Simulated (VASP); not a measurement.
# CoO (R-3m) in VASP: a series of runs, part 2 of 2

VASP 6.6.1. The steps go on from the part before.

## 4. Single point, PBE+D3(BJ), collinear spin, ferromagnetic start

This run uses another cell than the first one, of 9.64 Å³/atom.

INCAR reads:

```
SYSTEM = CoO
ALGO     = Normal         ! electronic algorithm
EDIFF    = 1E-6           ! SCF threshold, eV
ENCUT    = 700            ! plane-wave cutoff, eV
GGA      = PE             ! functional
GGA_COMPAT= .False.      
ISIF     = 2              ! what is computed and relaxed
ISMEAR   = -1             ! smearing method
ISPIN    = 2              ! spin polarisation
IVDW     = 12             ! dispersion correction
LASPH    = .True.         ! aspherical terms in the spheres
LCHARG   = .False.        ! write CHGCAR
LMAXMIX  = 4              ! l up to which the mixer works
LORBIT   = 11             ! projections on sites
LREAL    = .False.        ! projectors in reciprocal space
LWAVE    = .False.        ! write WAVECAR
MAGMOM   = 2 0            ! initial moments
NBANDS   = 22             ! bands
NELM     = 200            ! most SCF steps
PREC     = Accurate       ! precision mode
SIGMA    = 0.05           ! smearing width, eV
```

KPOINTS reads:

```
k-points
0
Gamma
  11 11 11
  0 0 0
```

POSCAR reads:

```
CoO
1.0
    1.5420804911      0.8903205866      2.3405676461
   -1.5420804911      0.8903205866      2.3405676461
    0.0000000000     -1.7806411733      2.3405676461
Co O
1 1
Direct
    0.0000000000      0.0000000000      0.0000000000
    0.5000000000      0.5000000000      0.5000000000
```

Potentials or basis: VASP PAW PBE potentials, release 64 (Co_sv, O).

Run with:

```console
cat potpaw_PBE.64/Co_sv/POTCAR potpaw_PBE.64/O/POTCAR > POTCAR
mpirun -np 1 vasp_std > vasp.out
```

OUTCAR:

```text
SYSTEM = CoO
   EDIFF = 1E-6
   ENCUT = 700
   GGA = PE
   ISIF = 2
   ISMEAR = -1
   ISPIN = 2
   IVDW = 12
   LASPH = .True.
   LORBIT = 11
   LREAL = .False.
   NELM = 200
   PREC = Accurate
 IVDW          = 12

 ion  position               nearest neighbor table
   1  0.000  0.000  0.000-   2 2.13   2 2.13   2 2.13   2 2.13   2 2.13   2 2.13
   2  0.500  0.500  0.500-   1 2.13   1 2.13   1 2.13   1 2.13   1 2.13   1 2.13

  LATTYP: Found a trigonal (rhomboedric) cell.
 ALAT       =     2.9409080050
 COS(alpha) =     0.4501031872

  Lattice vectors:

 A1 = (   1.5420804911,   0.8903205866,   2.3405676461)
 A2 = (  -1.5420804911,   0.8903205866,   2.3405676461)
 A3 = (   0.0000000000,  -1.7806411733,   2.3405676461)

Analysis of symmetry for initial positions (statically):
=====================================================================
 Subroutine PRICEL returns:
 Original cell was already a primitive cell.

 Routine SETGRP: Setting up the symmetry group for a
 trigonal (rhombohedral) supercell.

 Subroutine GETGRP returns: Found 12 space group operations
 (whereof 12 operations were pure point group operations)
[... 1392 lines left out ...]

------------------------ aborting loop because EDIFF is reached ----------------------------------------

 Edisp (eV)   -0.51654

 E8    (eV) :    -0.1990

  FORCE on cell =-STRESS in cart. coord.  units (eV):
  Direction    XX          YY          ZZ          XY          YZ          ZX
  --------------------------------------------------------------------------------------
  -------------------------------------------------------------------------------------
  Total      -0.13289    -0.13289    -0.13756     0.00000     0.00000    -0.00000
  in kB     -11.04298   -11.04298   -11.43056     0.00000     0.00000    -0.00000
  external pressure =      -11.17 kB  Pullay stress =        0.00 kB

 VOLUME and BASIS-vectors are now :
 -----------------------------------------------------------------------------
  energy-cutoff  :      700.00
  volume of cell :       19.28
      direct lattice vectors                 reciprocal lattice vectors
     1.542080491  0.890320587  2.340567646     0.324237290  0.187198487  0.142415595
    -1.542080491  0.890320587  2.340567646    -0.324237290  0.187198487  0.142415595
     0.000000000 -1.780641173  2.340567646     0.000000000 -0.374396974  0.142415595

 POSITION                                       TOTAL-FORCE (eV/Angst)
 -----------------------------------------------------------------------------------
      0.00000      0.00000      0.00000         0.000000      0.000000      0.000000
      0.00000     -0.00000      3.51085        -0.000000      0.000000      0.000000
 -----------------------------------------------------------------------------------
    total drift:                                0.000000      0.000000      0.000000

  FREE ENERGIE OF THE ION-ELECTRON SYSTEM (eV)
  ---------------------------------------------------
  free  energy   TOTEN  =       -13.6688104131 eV

  energy  without entropy=      -13.6404866832  energy(sigma->0) =      -13.65464855

 total charge

# of ion       s       p       d       tot
------------------------------------------
    1        2.142   6.062   6.668  14.872
    2        1.552   3.428   0.000   4.980
--------------------------------------------------
tot          3.694   9.490   6.668  19.852

 magnetization (x)

# of ion       s       p       d       tot
------------------------------------------
    1        0.013   0.010   2.488   2.511
    2        0.029   0.265   0.000   0.293
--------------------------------------------------
tot          0.042   0.275   2.488   2.804
```

OSZICAR:

```text
N       E                     dE             d eps       ncg     rms          rms(c)
DAV:   1     0.264475855230E+03    0.26448E+03   -0.14551E+04 16670   0.289E+03
DAV:   2    -0.371680087667E+01   -0.26819E+03   -0.25473E+03 19212   0.721E+02
DAV:   3    -0.155758336522E+02   -0.11859E+02   -0.11736E+02 17938   0.127E+02
DAV:   4    -0.156914190765E+02   -0.11559E+00   -0.11554E+00 15362   0.109E+01
DAV:   5    -0.156957175790E+02   -0.42985E-02   -0.42984E-02 17934   0.230E+00    0.176E+01
DAV:   6    -0.144647452723E+02    0.12310E+01   -0.19674E+01 20676   0.867E+01    0.277E+01
DAV:   7    -0.132147902553E+02    0.12500E+01   -0.73380E+00 17836   0.603E+01    0.847E+00
DAV:   8    -0.131613323234E+02    0.53458E-01   -0.33392E-01 19542   0.754E+00    0.528E+00
DAV:   9    -0.131663054475E+02   -0.49731E-02   -0.15177E-01 24186   0.556E+00    0.296E+00
DAV:  10    -0.131547565547E+02    0.11549E-01   -0.42319E-02 20528   0.394E+00    0.825E-01
DAV:  11    -0.131521509564E+02    0.26056E-02   -0.14880E-02 22058   0.205E+00    0.241E-01
DAV:  12    -0.131523092980E+02   -0.15834E-03   -0.18043E-03 20126   0.580E-01    0.170E-01
DAV:  13    -0.131522648318E+02    0.44466E-04   -0.31502E-04 21970   0.299E-01    0.550E-02
DAV:  14    -0.131522765926E+02   -0.11761E-04   -0.97268E-05 17388   0.117E-01    0.315E-02
DAV:  15    -0.131522755925E+02    0.10001E-05   -0.13528E-05 20584   0.569E-02    0.112E-02
DAV:  16    -0.131522753587E+02    0.23376E-06   -0.36509E-06 11120   0.255E-02
   1 F= -.13668810E+02 E0= -.13654649E+02  d E =-.283237E-01  mag=     2.9088
```

stdout:

```text
POSCAR found type information on POSCAR CoO
 POSCAR found :  2 types and       2 ions
 scaLAPACK will be used
 LDA part: xc-table for (Slater+PW92), standard interpolation
 POSCAR, INCAR and KPOINTS ok, starting setup
 FFT: planning ... GRIDC
 FFT: planning ... GRID_SOFT
 FFT: planning ... GRID
 WAVECAR not read
 entering main loop
```

It took 2.1 min on 1 thread of Intel Xeon 6975P-C (Granite Rapids), shared host; peak memory 0.28 GiB.

Results:

```yaml
Free_energy: -13.6688 eV
Pressure: -1.1 GPa
Net_moment: 2.91 μB per cell
Site_moments: Co +2.51; O +0.29 μB
Valence_electrons_inside_the_program's_atomic_spheres: Co 14.87; O 4.98
Dispersion_energy_per_atom: -0.258 eV
```

Levels at points of the mesh, in eV from the Fermi level:
Spin up:
```csv
k point,band 9,band 10,band 11,band 12,band 13,band 14,band 15,band 16,band 17,band 18
"(0.00, 0.00, 0.00)",-3.27,-3.15,-3.15,-2.85,-2.84,0.96,16.70,17.43,17.43,19.51
```
Spin down:
```tsv
k point	band 7	band 8	band 9	band 10	band 11	band 12	band 13	band 14
(0.00, 0.00, 0.00)	-2.74	-2.27	-1.20	-1.20	-0.97	0.10	0.10	1.52
```

Caveat: a cell with one magnetic atom can't hold antiferromagnetic order, which such compounds often take; semilocal functionals often make such compounds metallic where correlation or magnetic order opens a gap, which also shifts bond lengths. With open d or f shells a metallic result of PBE can be an artefact of self-interaction; +U or a hybrid may open a gap.

## 5. Summary

| level | cell | gap on the mesh (eV) | pressure (GPa) | moment (μB) |
| --- | --- | --- | --- | --- |
| PBEsol | a = 2.833 Å, angles 65.2°, 2 atoms | none | -1.1 | 2.70 |
| PBEsol+D4 | a = 2.837 Å, angles 65.0°, 2 atoms | none | -1.1 | 2.70 |
| PBE+D3(BJ) | a = 2.941 Å, angles 63.2°, 2 atoms | none | -1.1 | 2.91 |

Alike in all rows: task single point; potentials or basis VASP PAW PBE potentials, release 64 (Co_sv, O); spin collinear, ferromagnetic start; k mesh 11 × 11 × 11; cutoff (eV) 700; smearing fermi-dirac 0.05 eV.

Caveats: a cell with one magnetic atom can't hold antiferromagnetic order, which such compounds often take; semilocal functionals often make such compounds metallic where correlation or magnetic order opens a gap, which also shifts bond lengths; the PAW data sets were made with another functional, which shifts forces and pressure a little (at least some runs).

Absolute energies hang on the potentials; compare differences alone.
